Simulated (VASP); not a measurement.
Set up this calculation in VASP 6.6.1, as the native input.

```yaml
Task: relaxation of cell and atoms
Functional: LDA
Potentials_or_basis: VASP PAW LDA potentials, release 64 (W_sv, Cl)
Cutoff: 600 eV
k_mesh: 6 × 6 × 6
Occupations: fermi-dirac, width 0.1 eV
Spin: no spin polarisation
Dipole_correction: no
Further_INCAR_settings: ALGO = Normal; EDIFF = 1e-07; IBRION = 2; EDIFFG = -0.01; NSW = 60; ISIF = 3
```

The structure of WCl2 lies in POSCAR:

```
WCl2
1.0
    1.8331950000      3.1751820000      0.0000000000
   -1.8331950000      3.1751820000      0.0000000000
   -1.8331950000      1.0583910000      6.0106440000
W Cl
1 2
Direct
    0.0000000000      0.0000000000      0.0000000000
    0.2500000000      0.5000000000      0.7500000000
    0.7500000000      0.5000000000      0.2500000000
```

The input as run:

INCAR

```
ALGO = Normal
EDIFF = 1E-7
EDIFFG = -0.01
ENCUT = 600
GGA = CA
IBRION = 2
ISIF = 3
ISMEAR = -1
LASPH = True
LCHARG = False
LREAL = False
LWAVE = False
NELM = 60
NSW = 60
PREC = Accurate
SIGMA = 0.1
```

KPOINTS

```
k-points
0
Gamma
  6 6 6
```

Potentials or basis: VASP PAW LDA potentials, release 64 (W_sv, Cl).

The run is started by

```sh
$ cat potpaw_LDA.64/W_sv/POTCAR potpaw_LDA.64/Cl/POTCAR > POTCAR
$ mpirun -np 1 vasp_std > vasp.out
```

It gave:

```json
{
 "Relaxed volume": "17.46 Å³/atom",
 "Relaxed cell": "a = 3.052 Å, b = 3.052 Å, c = 6.728 Å, α = 76.89°, β = 90.00°, γ = 60.00°",
 "Space group after relaxing (to 0.1 Å)": "R-3m (No. 166)",
 "Energy gained by relaxing": "555.6 meV/atom",
 "Ionic steps": "21",
 "Pressure after relaxing": "0.0 GPa",
 "Largest force after relaxing": "0.006 eV/Å",
 "Band gap on the k mesh": "zero (bands 14 and 15 overlap by 2.18 eV)"
}
```

Caveat: the volume moved by over 15 % at a fixed basis, so the end points are rough; spin-orbit coupling is left out, which moves the levels of the heavy elements.

Wall time 9 min on 1 thread of Intel Xeon 8481C (shared host), peak memory 0.22 GiB.
